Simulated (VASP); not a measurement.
Here is a VASP 6.6.1 calculation.

Contents of INCAR:

```
ALGO     = Normal         # electronic algorithm
EDIFF    = 1E-6           # SCF threshold, eV
ENCUT    = 520            # plane-wave cutoff, eV
GGA      = PE             # functional
GGA_COMPAT= False        
ISIF     = 2              # what is computed and relaxed
ISMEAR   = -1             # smearing method
LASPH    = True           # aspherical terms in the spheres
LCHARG   = False          # write CHGCAR
LREAL    = Auto         
LWAVE    = False          # write WAVECAR
NBANDS   = 466            # bands
NELM     = 120            # most SCF steps
PREC     = Accurate       # precision mode
SIGMA    = 0.01           # smearing width, eV
```

File KPOINTS:

```
k-points
0
Gamma
  1 1 1
```

The input POSCAR:

```
Sn32O63
1.0
    0.0000000000      9.6543414900      6.4764427900
    9.6543414900      0.0000000000      6.4764427900
    9.6543414900      9.6543414900      0.0000000000
Sn O
32 63
Direct
    0.1248745685      0.1250901192      0.1278345367
    0.3652940042      0.3655068618      0.3941781988
   -0.0000004618      0.0002062846      0.0024290065
    0.2501799984      0.2503898522      0.2515844155
    0.1220133255      0.1222293941      0.6284050234
    0.3737127159      0.3739270236      0.8724970865
    0.0000003260      0.0002102834      0.5005601736
    0.2487240777      0.2489432537      0.7539747610
    0.1246120304      0.6264620017      0.1252776180
    0.3748807453      0.8755695810      0.3746981884
    0.0007677132      0.5008588903     -0.0009575760
    0.2487637879      0.7514465452      0.2503989986
    0.1246389188      0.6253297225      0.6249382541
    0.3737426830      0.8755966939      0.8761461896
   -0.0007697409      0.4995651607      0.5004560225
    0.2505119014      0.7496939539      0.7496424861
    0.6262528145      0.1248233793      0.1252784016
    0.8753578882      0.3750925925      0.3746968165
    0.5006444215      0.0009840350     -0.0009586578
    0.7512315767      0.2489747418      0.2504012131
    0.6251139283      0.1248497720      0.6249407763
    0.8753832580      0.3739588983      0.8761436605
    0.4993478459     -0.0005596832      0.5004618262
    0.7494777389      0.2507335206      0.7496405609
    0.6347021851      0.6349148356      0.1247776828
    0.8751216922      0.8753335140      0.3775900554
    0.4999969846      0.5002108780     -0.0142552067
    0.7512653182      0.7514798331      0.2514394246
    0.6262824837      0.6264975165      0.6199332227
    0.8779808003      0.8782000799      0.8724410195
    0.4999990395      0.5002058894      0.4995103533
    0.7498189252      0.7500325079      0.7519507206
    0.0289379757      0.2223240292      0.3753673831
    0.2830058472      0.4740444594      0.1294503523
    0.2221134484      0.0291491741      0.3753748428
    0.4738329191      0.2832184684      0.1294547320
   -0.0000053689      0.0002153608      0.1558463449
    0.2490171806      0.2492314884      0.4065910767
    0.0000022716      0.0002072570      0.3484457302
    0.2523777825      0.2525881542      0.0957407301
    0.0276592532      0.2213473470      0.8771313024
    0.2785501071      0.4710813121      0.6215022692
    0.2211365632      0.0278776028      0.8771247745
    0.4708650839      0.2787593870      0.6215124761
   -0.0000049714      0.0002120295      0.6530375999
    0.2483049526      0.2485128383      0.9055981916
    0.0000001337      0.0002140271      0.8483345775
    0.2439677549      0.2441812340      0.6064699480
    0.0281256912      0.7207789402      0.3770148359
    0.2794326819      0.9720852058      0.1257110562
    0.2256569486      0.5273269282      0.3704421231
    0.4728855891      0.7745566044      0.1232223905
    0.0017558866      0.5000476660      0.1523828500
    0.2506452241      0.7495641825      0.4029089314
   -0.0000207180      0.5003056900      0.3466394909
    0.2490406366      0.7511683068      0.0977046079
    0.0287664414      0.7223588534      0.8749165295
    0.2778491147      0.9714406980      0.6258316811
    0.2224049260      0.5279393846      0.8739609951
    0.4722678282      0.7778043584      0.6241052399
   -0.0017626674      0.5003774325      0.6539772184
    0.2531971623      0.7470111635      0.9035725678
    0.0000166605      0.5001152954      0.8467163879
    0.2508783317      0.7493310749      0.5962489435
    0.5271128714      0.2258652924      0.3704514016
    0.7743404300      0.4730941976      0.1232255002
    0.7205630491      0.0283344795      0.3770195266
    0.9718707231      0.2796451573      0.1257137172
    0.4998322131      0.0019731924      0.1523830630
    0.7493499175      0.2508540849      0.4029115817
    0.5000965839      0.0001894690      0.3466406077
    0.7509532985      0.2492561081      0.0977059300
    0.5277265691      0.2226208296      0.8739563954
    0.7775919261      0.4724850471      0.6240949745
    0.7221427459      0.0289867179      0.8749191579
    0.9712258441      0.2780647406      0.6258352311
    0.5001554987     -0.0015449026      0.6539804941
    0.7467930947      0.2534172384      0.9035726000
    0.4999011508      0.0002283347      0.8467184000
    0.7491187156      0.2510886837      0.5962484452
    0.5291273791      0.7216569268      0.3709252044
    0.7788592186      0.9725423405      0.1259284367
    0.7214468318      0.5293400991      0.3709189201
    0.9723301658      0.7790683052      0.1259399762
    0.4999949538      0.5002081222      0.3389541354
    0.7516948229      0.7519012585      0.4022128788
    0.7560340474      0.7562368577      0.0944133921
    0.5261631091      0.7172052431      0.8862881714
    0.7778850628      0.9712729808      0.6264242849
    0.7169858725      0.5263784652      0.8863020386
    0.9710607681      0.7780980475      0.6264254008
    0.4999966028      0.5002174360      0.6509743891
    0.7509740330      0.7511964200      0.9046367631
    0.4999999981      0.5002047764      0.8402739102
    0.7476251496      0.7478318959      0.6004990092
```

Potentials or basis: VASP PAW PBE potentials, release 64 (Sn_d, O).

Launch:

```sh
$ cat potpaw_PBE.64/Sn_d/POTCAR potpaw_PBE.64/O/POTCAR > POTCAR
$ mpirun -np 1 vasp_gam > vasp.out
```

(1) Estimate the band gap on the k mesh.

(2) Predict the largest force.

(3) Estimate the pressure.

## Answers

(1) 2.00 eV.

(2) 0.048 eV/Å.

(3) 2.6 GPa.

Caveat: the k points lie up to 0.67 Å⁻¹ apart; spin-orbit coupling is left out, which moves the levels of the heavy elements.

Timing: the PBE single point behind this (95 atoms in its input) needed 32 min on one MPI rank of Intel Xeon 8259CL. The host was shared with other jobs, which can slow a run.
